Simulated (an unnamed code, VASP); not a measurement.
## BaTe: VASP beside the unnamed code

```
CELL_PARAMETERS angstrom
4.26247 0.00000 0.00000
0.00000 4.26247 0.00000
0.00000 0.00000 4.26247
ATOMIC_POSITIONS crystal
Ba 0.00000 0.00000 0.00000
Te 0.48984 0.48984 0.48984
```

Change from the starting cell: all Te atoms moved +0.075 Å, as atom 2 towards its neighbour atom 1 (Ba) at 3.691 Å.

Alike in both runs: task single point; functional PBEsol; k mesh 6 × 6 × 6; occupations gaussian, width 0.05 eV; no spin polarisation.

|  | VASP | unnamed code |
| --- | --- | --- |
| version | VASP 6.6.1 | unnamed code |
| potentials or method | VASP PAW PBE potentials, release 64 (Ba_sv, Te) | scalar-relativistic, plane waves, PAW |
| plane-wave cutoff (eV) | 520 | 420 |
| valence electrons in the cell | 16 | 26 |

```tsv
	VASP	unnamed code	unnamed code less VASP
gap on the k mesh at the Fermi level (eV)	0.73	0.83	+0.098
least direct gap on the mesh (eV)	0.90	1.00	+0.098
pressure (GPa)	-1.7	-2.2	-0.47
rms of the force components (eV/Å)	0.033	0.030	-0.0029
```

VASP's potentials were made for PBE, not for PBEsol. Atom by atom the forces differ by 0.003 eV/Å (rms over components). VASP's potentials hold 16 valence electrons a cell and the unnamed code's 26, so a difference there can come from the potentials and not from the codes.

Neither program's run includes spin-orbit coupling.
